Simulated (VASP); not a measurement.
Here is a VASP 6.6.1 calculation.

Contents of INCAR:

```
SYSTEM = K
PREC = Accurate ; ENCUT = 500
EDIFF = 1E-7 ; ISMEAR = 0
SIGMA = 0.1 ; LREAL = .False.
LASPH = .True. ; NELM = 120
ALGO = Normal ; ISIF = 3
LWAVE = .False. ; LCHARG = .False.
GGA = CA ; IBRION = 2
NSW = 100 ; EDIFFG = -0.002
GGA_COMPAT = .False. ; NELMIN = 4
```

KPOINTS

```
regular mesh
0
Gamma
  10 10 10
  0 0 0
```

Contents of POSCAR:

```
K
1.0
   -2.5255769777      2.5255769777      2.5255769777
    2.5255769777     -2.5255769777      2.5255769777
    2.5255769777      2.5255769777     -2.5255769777
K
1
Direct
    0.0000000000      0.0000000000      0.0000000000
```

Potentials or basis: VASP PAW LDA potentials, release 64 (K_sv).

The run is started by

```console
$ cat potpaw_LDA.64/K_sv/POTCAR > POTCAR
$ mpirun -np 1 vasp_std > vasp.out
```

Question: Predict the band gap on the k mesh.

Answer: Zero (an odd number of electrons rules out a gap without spin polarisation).

Question: Predict the relaxed volume.

Answer: 64.12 Å³/atom.

Question: What does it give for the space group after relaxing (to 0.1 Å)?

Answer: Im-3m (No. 229).

Final structure:
```xyz
1
Lattice="-2.5214 2.5214 2.5214 2.5214 -2.5214 2.5214 2.5214 2.5214 -2.5214" Properties=species:S:1:pos:R:3 pbc="T T T"
K     0.0000    0.0000    0.0000
```

LDA usually gives volumes a few per cent too small. Zero-point motion and thermal expansion aren't in these numbers.

The LDA cell relaxation behind this took 20 s of wall time on one MPI rank of Intel Xeon 8481C. The host was shared, so the time is rough.
